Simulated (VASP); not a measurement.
A run of VASP 6.6.1 is set up as follows.

The input INCAR:

```
SYSTEM = CuI
PREC = Accurate
ENCUT = 600
EDIFF = 1E-6
ISMEAR = 0
SIGMA = 0.02
LREAL = .False.
LASPH = .True.
NELM = 120
ALGO = Normal
ISIF = 2
LWAVE = .False.
LCHARG = .False.
GGA = CA
NBANDS = 16
GGA_COMPAT = .False.
```

File KPOINTS:

```
regular mesh
0
Gamma
  8 8 8
  0 0 0
```

The input POSCAR:

```
CuI
1.0
    0.0000000000      2.9308021319      2.9308021319
    2.9308021319      0.0000000000      2.9308021319
    2.9308021319      2.9308021319      0.0000000000
Cu I
1 1
Direct
    0.0000000000      0.0000000000      0.0000000000
    0.2500000000      0.2500000000      0.2500000000
```

Potentials or basis: VASP PAW LDA potentials, release 64 (Cu, I).

The run is started by

```sh
$ cat potpaw_LDA.64/Cu/POTCAR potpaw_LDA.64/I/POTCAR > POTCAR
$ mpirun -np 1 vasp_std > vasp.out
```

(1) What does it give for the pressure?

(2) What does it give for the band gap on the k mesh?

Answers

(1) 0.2 GPa.

(2) 1.29 eV.

Caveat: spin-orbit coupling is left out, which moves the levels of the heavy elements.

The LDA single point behind this (2 atoms in its input) took 19 s on one MPI rank of Intel Xeon 8481C. The host was shared with other jobs, which can slow a run.
